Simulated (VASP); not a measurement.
**BN: relaxation of the atoms with PBEsol**

Crystal: BN.

```xyz
4
Lattice="2.5500 0.0000 0.0000 -1.2750 2.2084 0.0000 0.0000 0.0000 4.2100" Properties=species:S:1:pos:R:3 pbc="T T T"
B     0.0000    1.4722    0.0000
B     1.2750    0.7361    2.1050
N     0.0000    1.4722    1.5745
N     1.2750    0.7361    3.6795
```

```
Program                : VASP 6.6.1
Task                   : relaxation of the atoms
Functional             : PBEsol
Potentials or basis    : VASP PAW PBE potentials, release 64 (B, N)
Cutoff                 : 520 eV
k mesh                 : 12 × 12 × 6
Occupations            : gaussian, width 0.02 eV
Spin                   : no spin polarisation
Dipole correction      : no
Further INCAR settings : ALGO = Normal; EDIFF = 1e-07; IBRION = 2; EDIFFG = -0.002; NSW = 70
```

```json
{
 "Energy gained by relaxing": "0.0 meV/atom",
 "Ionic steps": "3",
 "Pressure after relaxing": "-2.7 GPa",
 "Band gap on the k mesh": "4.97 eV (least direct gap 8.18 eV)"
}
```

Stress tensor (GPa, compression positive):
```
-3.29  0.00  0.00
 0.00 -3.29  0.00
 0.00  0.00 -1.53
```

Step by step:
```
step  energy change (eV)  largest force (eV/Å)  pressure (GPa)
   1              0.0000                0.0529           -2.72
   2              0.0001                0.0667           -2.68
   3             -0.0001                0.0000           -2.70
```

Final structure:
```yaml
crystal:
  lattice:
    - [2.55000, 0.00000, 0.00000]
    - [-1.27500, 2.20836, 0.00000]
    - [0.00000, 0.00000, 4.21000]
  atoms:
    - { symbol: B, position: [0.33333, 0.66667, 0.99973] }
    - { symbol: B, position: [0.66667, 0.33333, 0.49973] }
    - { symbol: N, position: [0.33333, 0.66667, 0.37427] }
    - { symbol: N, position: [0.66667, 0.33333, 0.87427] }
```

Levels at points of the mesh, in eV from the valence-band top:
```tsv
k point	band 5	band 6	band 7	band 8	band 9	band 10	band 11	band 12
(0.00, 0.00, 0.00)	-2.14	-0.27	0.00	0.00	8.28	8.28	8.58	9.40
(0.50, 0.00, 0.00)	-6.94	-5.01	-4.47	-2.11	6.53	7.81	10.49	11.34
(0.00, 0.00, 0.50)	-1.19	-1.19	-1.19	-1.19	9.37	9.37	9.84	9.84
(0.50, 0.00, 0.50)	-3.79	-3.79	-3.57	-3.57	6.43	6.43	9.92	9.92
```

It took 70 s on 1 thread of Intel Xeon 8481C, on a shared host, peak memory 0.14 GiB.

Caveat: the PAW data sets were made with another functional, which shifts forces and pressure a little. A k mesh can miss the band edges.
